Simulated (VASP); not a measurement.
# In2Au in VASP: a series of runs

The runs below take In2Au through electric field gradients, with LDA.

Program: VASP 6.6.1. These are calculated values, not measurements. Logs are shortened: lines on timing, memory, paths and dates and some standing lists are left out, and cuts for length are marked.

### Step 1. The cell of the first run

It takes space group I4/mmm (No. 139, tetragonal). The conventional cell has a = 4.598 Å, b = 4.598 Å, c = 6.372 Å, α = 90.00°, β = 90.00°, γ = 90.00°. Within 3.7 Å of In (site symmetry -4m2) lie 4 Au at 2.80 Å and 6 In at 3.19 to 3.25 Å. Au (site symmetry 4/mmm) has 8 In at 2.80 Å within 3.7 Å.

### Step 2. Electric field gradients, LDA (zz strain of -2 %)

The input, INCAR:

```
PREC = Accurate
ENCUT = 520
EDIFF = 1E-8
ISMEAR = -1
SIGMA = 0.05
LREAL = F
LASPH = T
NELM = 80
ALGO = Normal
ISIF = 2
LWAVE = F
LCHARG = F
GGA = CA
LEFG = T
NBANDS = 26
```

The input, KPOINTS:

```
Automatic mesh
0
Gamma
  10 10 10
```

The input, POSCAR:

```
In2Au
1.0
    0.0000000000      3.2510000000      3.1859800000
    3.2510000000      0.0000000000      3.1859800000
    3.2510000000      3.2510000000      0.0000000000
In Au
2 1
Direct
    0.2500000000      0.2500000000      0.2500000000
    0.7500000000      0.7500000000      0.7500000000
    0.0000000000      0.0000000000      0.0000000000
```

Potentials or basis: VASP PAW LDA potentials, release 64 (In_d, Au).

Started as:

```sh
cat potpaw_LDA.64/In_d/POTCAR potpaw_LDA.64/Au/POTCAR > POTCAR
mpirun -np 1 vasp_std > vasp.out
```

OUTCAR:

```text
PREC = Accurate
   ENCUT = 520
   EDIFF = 1E-8
   ISMEAR = -1
   LREAL = F
   LASPH = T
   NELM = 80
   ISIF = 2
   GGA = CA

 ion  position               nearest neighbor table
   1  0.250  0.250  0.250-   3 2.80   3 2.80   3 2.80   3 2.80   2 3.19   2 3.19   2 3.25   2 3.25
                             2 3.25   2 3.25
   2  0.750  0.750  0.750-   3 2.80   3 2.80   3 2.80   3 2.80   1 3.19   1 3.19   1 3.25   1 3.25
                             1 3.25   1 3.25
   3  0.000  0.000  0.000-   2 2.80   2 2.80   2 2.80   1 2.80   2 2.80   1 2.80   1 2.80   1 2.80

  LATTYP: Found a body centered tetragonal cell.
 ALAT       =     4.5976082913
 C/A-ratio  =     1.3859292911

  Lattice vectors:

 A1 = (   0.0000000000,  -3.2510000000,  -3.1859800000)
 A2 = (   0.0000000000,   3.2510000000,  -3.1859800000)
 A3 = (   3.2510000000,   0.0000000000,   3.1859800000)

Analysis of symmetry for initial positions (statically):
=====================================================================
 Subroutine PRICEL returns:
 Original cell was already a primitive cell.

 Routine SETGRP: Setting up the symmetry group for a
 body centered tetragonal supercell.

 Subroutine GETGRP returns: Found 16 space group operations
 (whereof 16 operations were pure point group operations)
 out of a pool of 16 trial point group operations.

The static configuration has the point symmetry D_4h.

Analysis of symmetry for dynamics (positions and initial velocities):
=====================================================================
 Subroutine PRICEL returns:
 Original cell was already a primitive cell.

 Routine SETGRP: Setting up the symmetry group for a
 body centered tetragonal supercell.

 Subroutine GETGRP returns: Found 16 space group operations
 (whereof 16 operations were pure point group operations)
 out of a pool of 16 trial point group operations.

The dynamic configuration has the point symmetry D_4h.

 Subroutine INISYM returns: Found 16 space group operations
 (whereof 16 operations are pure point group operations),
 and found     1 'primitive' translations

----------------------------------------------------------------------------------------

                                     Primitive cell

  volume of cell :      67.3453

[... 126 lines left out ...]
   NGX = 17   NGY = 17   NGZ = 17

 number of electron      36.9999990 magnetization

 Free energy of the ion-electron system (eV)
  ---------------------------------------------------
  ext. energy  EPLUGINS =         0.00000000
  ---------------------------------------------------
  free energy    TOTEN  =       -11.69163313 eV

  energy without entropy =      -11.68291402  energy(sigma->0) =      -11.68727358

 E-fermi :   8.1271     XC(G=0): -11.1451

 val. band max:        8.1024518841   @ k =   0.5000   0.1000   0.2000
 cond. band min:       8.1287478900   @ k =   0.4000   0.0000   0.1000
 fundamental gap:      0.0262960059
 Fermi energy:         8.1271021906

 k-point     1 :       0.0000    0.0000    0.0000
  band No.  band energies     occupation
      1      -6.7826      2.00000
      2      -6.7481      2.00000
      3      -6.6085      2.00000
      4      -6.6085      2.00000
      5      -6.5869      2.00000
      6      -6.3116      2.00000
[... 685 lines left out ...]
     25      18.1217      0.00000
     26      18.4996      0.00000

 [... further k-points ...]
[... 5 lines left out ...]
  --------------------------------------------------------------------------------------
  -------------------------------------------------------------------------------------
  Total        0.0108923      0.0108923      0.3460011      0.0000000      0.0000000      0.0000000
  in kB        0.2591341      0.2591341      8.2315388      0.0000000      0.0000000      0.0000000
  external PRESSURE =       2.9166023 kB  Pullay stress =       0.0000000 kB

 VOLUME and BASIS-vectors are now :
 -----------------------------------------------------------------------------
  energy-cutoff  :      520.00
  volume of cell :       67.35
      direct lattice vectors                 reciprocal lattice vectors
     0.000000000  3.251000000  3.185980000    -0.153798831  0.153798831  0.156937583
     3.251000000  0.000000000  3.185980000     0.153798831 -0.153798831  0.156937583
     3.251000000  3.251000000  0.000000000     0.153798831  0.153798831 -0.156937583

 POSITION                                       TOTAL-FORCE (eV/Angst)
 -----------------------------------------------------------------------------------
      1.62550      1.62550      1.59299        -0.000000      0.000000      0.000000
      4.87650      4.87650      4.77897         0.000000     -0.000000     -0.000000
      0.00000      0.00000      0.00000        -0.000000     -0.000000      0.000000
 -----------------------------------------------------------------------------------
    total drift:                                0.000000      0.000000      0.000000

  FREE ENERGIE OF THE ION-ELECTRON SYSTEM (eV)
  ---------------------------------------------------
  free  energy   TOTEN  =       -11.6916331348 eV

  energy  without entropy=      -11.6829140212  energy(sigma->0) =      -11.68727358

 Electric field gradients (V/A^2)
---------------------------------------------------------------------
 ion       V_xx      V_yy      V_zz      V_xy      V_xz      V_yz
---------------------------------------------------------------------
   1       1.392     1.392    -2.784     0.001     0.001     0.001
   2       1.392     1.392    -2.784     0.001     0.001     0.001
   3      -2.909    -2.909     5.818     0.000    -0.000    -0.000
---------------------------------------------------------------------

 Electric field gradients after diagonalization (V/A^2)
 (convention: |V_zz| > |V_xx| > |V_yy|)
----------------------------------------------------------------------
 ion       V_xx      V_yy      V_zz     asymmetry (V_yy - V_xx)/ V_zz
----------------------------------------------------------------------
   1       1.393     1.391    -2.784       0.001
   2       1.393     1.391    -2.784       0.001
   3      -2.909    -2.909     5.818       0.000
----------------------------------------------------------------------

           NMR quadrupolar parameters

 Cq : quadrupolar parameter    Cq=e*Q*V_zz/h
 eta: asymmetry parameters     (V_yy - V_xx)/ V_zz
 Q  : nuclear electric quadrupole moment in mb (millibarn)
----------------------------------------------------------------------
 ion       Cq(MHz)       eta       Q (mb)
----------------------------------------------------------------------
   1      -0.007       0.001       1.000
   2      -0.007       0.001       1.000
   3       0.014       0.000       1.000
----------------------------------------------------------------------
```

stdout:

```text
POSCAR found type information on POSCAR InAu
 POSCAR found :  2 types and       3 ions
 scaLAPACK will be used
 LDA part: xc-table for (Slater(with rela. corr.)+CA(PZ))
 , standard interpolation
 POSCAR, INCAR and KPOINTS ok, starting setup
 FFT: planning ... GRIDC
 FFT: planning ... GRID_SOFT
 FFT: planning ... GRID
 WAVECAR not read
 entering main loop
ion   1

ion   2

ion   3
```

It took 92 s on 1 thread of AMD EPYC 9R45 (Zen 5), shared host; peak memory 0.26 GiB.

Results:

* Free energy: -11.6916 eV
* Pressure: 0.3 GPa
* Band gap on the k mesh: zero (an odd number of electrons rules out a gap without spin polarisation)
* Largest electric field gradient by atom: In -2.8; Au +5.8 V/Å²

Electric field gradients, principal values (V/Å²):
| atom | least | middle | greatest (by size) |
| --- | --- | --- | --- |
| 1 In | 1.391 | 1.393 | -2.784 |
| 2 In | 1.391 | 1.393 | -2.784 |
| 3 Au | -2.909 | -2.909 | 5.818 |

Caveat: the cell differs from its parent crystal (zz strain of -2 %); without QUAD_EFG the Cq values of the log hold for a quadrupole moment of 1 mb, not for the nuclei; spin-orbit coupling is left out, which moves the levels of the heavy elements.

### Step 3. Electric field gradients, LDA (23.82 Å³/atom)

This run uses another cell than the first one, of 23.82 Å³/atom.

The input, INCAR:

```
PREC = Accurate
ENCUT = 520
EDIFF = 1E-8
ISMEAR = -1
SIGMA = 0.05
LREAL = False
LASPH = True
NELM = 100
ALGO = Normal
ISIF = 2
LWAVE = False
LCHARG = False
LEFG = True
NBANDS = 26
```

KPOINTS is that of step 2.

The input, POSCAR:

```
In2Au
1.0
    0.0000000000      3.2937812218      3.2937812218
    3.2937812218      0.0000000000      3.2937812218
    3.2937812218      3.2937812218      0.0000000000
In Au
2 1
Direct
    0.2500000000      0.2500000000      0.2500000000
    0.7500000000      0.7500000000      0.7500000000
    0.0000000000      0.0000000000      0.0000000000
```

Potentials or basis: VASP PAW LDA potentials, release 64 (In_d, Au).

Started as:

```sh
cat potpaw_LDA.64/In_d/POTCAR potpaw_LDA.64/Au/POTCAR > POTCAR
mpirun -np 1 vasp_std > vasp.out
```

OUTCAR:

```text
PREC = Accurate
   ENCUT = 520
   EDIFF = 1E-8
   ISMEAR = -1
   LREAL = False
   LASPH = True
   NELM = 100
   ISIF = 2

 ion  position               nearest neighbor table
   1  0.250  0.250  0.250-   3 2.85   3 2.85   3 2.85   3 2.85   2 3.29   2 3.29   2 3.29   2 3.29
                             2 3.29   2 3.29
   2  0.750  0.750  0.750-   3 2.85   3 2.85   3 2.85   3 2.85   1 3.29   1 3.29   1 3.29   1 3.29
                             1 3.29   1 3.29
   3  0.000  0.000  0.000-   1 2.85   2 2.85   2 2.85   2 2.85   2 2.85   1 2.85   1 2.85   1 2.85

  LATTYP: Found a face centered cubic cell.
 ALAT       =     6.5875624436

  Lattice vectors:

 A1 = (   0.0000000000,   3.2937812218,   3.2937812218)
 A2 = (   3.2937812218,   0.0000000000,   3.2937812218)
 A3 = (   3.2937812218,   3.2937812218,   0.0000000000)

Analysis of symmetry for initial positions (statically):
=====================================================================
 Subroutine PRICEL returns:
 Original cell was already a primitive cell.

 Routine SETGRP: Setting up the symmetry group for a
 face centered cubic supercell.

 Subroutine GETGRP returns: Found 48 space group operations
 (whereof 48 operations were pure point group operations)
 out of a pool of 48 trial point group operations.

The static configuration has the point symmetry O_h .

Analysis of symmetry for dynamics (positions and initial velocities):
=====================================================================
 Subroutine PRICEL returns:
 Original cell was already a primitive cell.

 Routine SETGRP: Setting up the symmetry group for a
 face centered cubic supercell.

 Subroutine GETGRP returns: Found 48 space group operations
 (whereof 48 operations were pure point group operations)
[... 161 lines left out ...]
      2      -7.3746      2.00000
      3      -7.2354      2.00000
      4      -7.2354      2.00000
      5      -7.2354      2.00000
      6      -6.9823      2.00000
[... 685 lines left out ...]
     25      16.9594      0.00000
     26      17.3196      0.00000

 [... further k-points ...]
[... 5 lines left out ...]
  --------------------------------------------------------------------------------------
  -------------------------------------------------------------------------------------
  Total       -1.6280915     -1.6280915     -1.6280915      0.0000000      0.0000000     -0.0000000
  in kB      -36.4985109    -36.4985109    -36.4985109      0.0000000      0.0000000     -0.0000000
  external PRESSURE =     -36.4985109 kB  Pullay stress =       0.0000000 kB

 VOLUME and BASIS-vectors are now :
 -----------------------------------------------------------------------------
  energy-cutoff  :      520.00
  volume of cell :       71.47
      direct lattice vectors                 reciprocal lattice vectors
     0.000000000  3.293781222  3.293781222    -0.151801218  0.151801218  0.151801218
     3.293781222  0.000000000  3.293781222     0.151801218 -0.151801218  0.151801218
     3.293781222  3.293781222  0.000000000     0.151801218  0.151801218 -0.151801218

 POSITION                                       TOTAL-FORCE (eV/Angst)
 -----------------------------------------------------------------------------------
      1.64689      1.64689      1.64689        -0.000000     -0.000000     -0.000000
      4.94067      4.94067      4.94067         0.000000      0.000000      0.000000
      0.00000      0.00000      0.00000         0.000000     -0.000000      0.000000
 -----------------------------------------------------------------------------------
    total drift:                                0.000000      0.000000      0.000000

  FREE ENERGIE OF THE ION-ELECTRON SYSTEM (eV)
  ---------------------------------------------------
  free  energy   TOTEN  =       -11.6491043471 eV

  energy  without entropy=      -11.6384704663  energy(sigma->0) =      -11.64378741

 Electric field gradients (V/A^2)
---------------------------------------------------------------------
 ion       V_xx      V_yy      V_zz      V_xy      V_xz      V_yz
---------------------------------------------------------------------
   1      -0.000     0.000    -0.000     0.002     0.002     0.002
   2      -0.000     0.000    -0.000     0.002     0.002     0.002
   3      -0.000    -0.000     0.000     0.001     0.001     0.001
---------------------------------------------------------------------

 Electric field gradients after diagonalization (V/A^2)
 (convention: |V_zz| > |V_xx| > |V_yy|)
----------------------------------------------------------------------
 ion       V_xx      V_yy      V_zz     asymmetry (V_yy - V_xx)/ V_zz
----------------------------------------------------------------------
   1      -0.002    -0.002     0.005       0.000
   2      -0.002    -0.002     0.005       0.000
   3      -0.001    -0.001     0.001       0.000
----------------------------------------------------------------------

           NMR quadrupolar parameters

 Cq : quadrupolar parameter    Cq=e*Q*V_zz/h
 eta: asymmetry parameters     (V_yy - V_xx)/ V_zz
 Q  : nuclear electric quadrupole moment in mb (millibarn)
----------------------------------------------------------------------
 ion       Cq(MHz)       eta       Q (mb)
----------------------------------------------------------------------
   1       0.000       0.000       1.000
   2       0.000       0.000       1.000
   3       0.000       0.000       1.000
----------------------------------------------------------------------
```

Run time: 44 s. Hardware: 1 thread of Intel Xeon Platinum 8488C (Sapphire Rapids), shared host; peak memory 0.23 GiB.

Results:

```
Free energy                             : -11.6491 eV
Pressure                                : -3.6 GPa
Band gap on the k mesh                  : zero (an odd number of electrons rules out a gap without spin polarisation)
Largest electric field gradient by atom : under 0.05 V/Å² on every atom
```

Levels at points of the mesh, in eV from the Fermi level:
```
           k point  band 16  band 17  band 18  band 19  band 20  band 21  band 22  band 23
(0.00, 0.00, 0.00)    -4.63    -0.01     3.00     3.00     3.00     3.70     3.70     3.70
(0.50, 0.00, 0.00)    -4.63    -4.54     0.89     0.89     1.51     2.69     3.55     3.55
(0.50, 0.50, 0.00)    -4.64    -4.13    -1.75    -1.75    -0.45     2.42     8.68     8.68
```

Caveat: the cell stands under tension; spin-orbit coupling is left out, which moves the levels of the heavy elements.

The gap in the log of VASP goes by the Fermi energy; the results here count the filled bands.